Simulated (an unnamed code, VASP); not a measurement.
## One calculation of SiC, two programs

The input POSCAR:

```
SiC
1.0
    3.0753562392      0.0000000000      0.0000000000
   -1.5376781196      2.6633366288      0.0000000000
    0.0000000000      0.0000000000      5.2500324147
Si C
2 2
Direct
    0.3333333333      0.6666666667      0.0007538755
    0.6666666667      0.3333333333      0.5007538755
    0.3333333333      0.6666666667      0.3742461245
    0.6666666667      0.3333333333      0.8742461245
```

Contents of INCAR.step1:

```
SYSTEM = SiC
  ALGO = Normal
  EDIFF = 1E-5
  ENCUT = 520
  GGA = PE
  ISIF = 2
  ISMEAR = 0
  LASPH = .TRUE.
  LCHARG = .FALSE.
  LREAL = .FALSE.
  LWAVE = .TRUE.
  NBANDS = 16
  NELM = 80
  PREC = Accurate
  SIGMA = 0.01
```

Contents of INCAR.step2:

```
SYSTEM = SiC
  ALGO = Normal
  EDIFF = 1E-7
  ENCUT = 520
  GGA = PE
  HFSCREEN = 0.2079
  ISIF = 2
  ISMEAR = 0
  ISTART = 1
  LASPH = .TRUE.
  LCHARG = .FALSE.
  LHFCALC = .TRUE.
  LREAL = .FALSE.
  LWAVE = .FALSE.
  NBANDS = 16
  NELM = 80
  PREC = Accurate
  PRECFOCK = Normal
  SIGMA = 0.01
```

Contents of KPOINTS:

```
k-points
0
G
  6 6 4
  0 0 0
```

Input for the unnamed code:

```yaml
crystal:
  lattice:
    - [3.0753562392, 0.0, 0.0]
    - [-1.5376781196, 2.6633366288, 0.0]
    - [0.0, 0.0, 5.2500324147]
  atoms:
    - { symbol: Si, position: [0.3333333333, 0.6666666667, 0.0007538755] }
    - { symbol: Si, position: [0.6666666667, 0.3333333333, 0.5007538755] }
    - { symbol: C, position: [0.3333333333, 0.6666666667, 0.3742461245] }
    - { symbol: C, position: [0.6666666667, 0.3333333333, 0.8742461245] }
kpoints:
  mp_grid: { grid: [6, 6, 4] }
  band_path:
    path:
      - [0.0, 0.0, 0.0]
      - [0.5, 0.0, 0.0]
      - [0.3333333333, 0.3333333333, 0.0]
      - [0.0, 0.0, 0.5]
      - [0.5, 0.0, 0.5]
      - [0.3333333333, 0.3333333333, 0.5]
    npoints: 1
hamiltonian:
  xc: hse06
scf:
  occupations: { method: fixed }
  n_extra_bands: 5
output:
  forces: true
  stress: true
  eigenvalues: true
```

Change from the starting cell: uniaxial_z strain +4.0%.

Alike in both runs: task single point; functional HSE06; k mesh 6 × 6 × 4; no spin polarisation.

|  | VASP | unnamed code |
| --- | --- | --- |
| version | VASP 6.6.1 | unnamed code |
| potentials or method | VASP PAW PBE potentials, release 64 (Si, C) | plane waves, PAW |
| plane-wave cutoff (eV) | 520 | 420 |
| occupations | gaussian, width 0.01 eV | fixed |
| valence electrons in the cell | 16 | 16 |

VASP gave:

```
gap on the k mesh at the Fermi level (eV)                     : 2.99
pressure (GPa)                                                : -9.5
traceless stress, the component that is largest in VASP (GPa) : -13.16
```

Q: What did the unnamed code give for the same quantities?

A: gap on the k mesh at the Fermi level (eV): 2.99; pressure (GPa): -9.1; traceless stress, the component that is largest in VASP (GPa): -13.13.

The unnamed code's warnings: stress exchange threshold loose, stress scf threshold loose.

How long it took:

|  | unnamed code | VASP |
| --- | --- | --- |
| wall time | 26 s | not given |
| run on | 2 threads | 1 core |
| processor | AMD EPYC 7R13 (Zen 3) | Intel Xeon Platinum 8259CL (Skylake/Cascade Lake) |
| GPUs | 1 NVIDIA H100 GPU | none |
| launch command | not recorded | `mpirun -np 1 vasp_std > vasp.out` |

Each run was timed once on a shared host, so it is rough. A time includes anything else that the run computed. The unnamed code was a development build. These times show the scale of the cost.
